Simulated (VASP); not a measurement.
Crystal: W.

```xyz
1
Lattice="0.0000 2.0383 2.0383 2.0383 0.0000 2.0383 2.0383 2.0383 0.0000" Properties=species:S:1:pos:R:3 pbc="T T T"
W     0.0000    0.0000    0.0000
```

This isn't the form of W at room conditions, which is bcc.

Base run:

- Program: VASP 6.6.1
- Functional: PBE
- Potentials or basis: VASP PAW PBE potentials, release 64 (W_sv)
- Cutoff: 400 eV
- k mesh: 16 × 16 × 16
- Occupations: fermi-dirac, width 0.05 eV
- Spin: no spin polarisation

Its results: band gap on the k mesh zero (bands 7 and 8 overlap by 3.40 eV); pressure -7.5 GPa.

Question: The run is repeated on the same cell with these changes: occupations from fermi-dirac, width 0.05 eV to tetrahedron. What comes out?

Answer: Band gap on the k mesh zero (bands 7 and 8 overlap by 3.40 eV); pressure -7.1 GPa.

Caveats: the cell stands under tension; spin-orbit coupling is left out, which moves the levels of the heavy elements; tetrahedron occupations give inexact forces and stress in metals (at least some runs).

Of two timed runs behind this, the shorter took 34 s of wall time and the longer 38 s, on one MPI rank of Intel Xeon 8481C. Launch command: `mpirun -np 1 vasp_std > vasp.out`. The hosts were shared with other jobs.
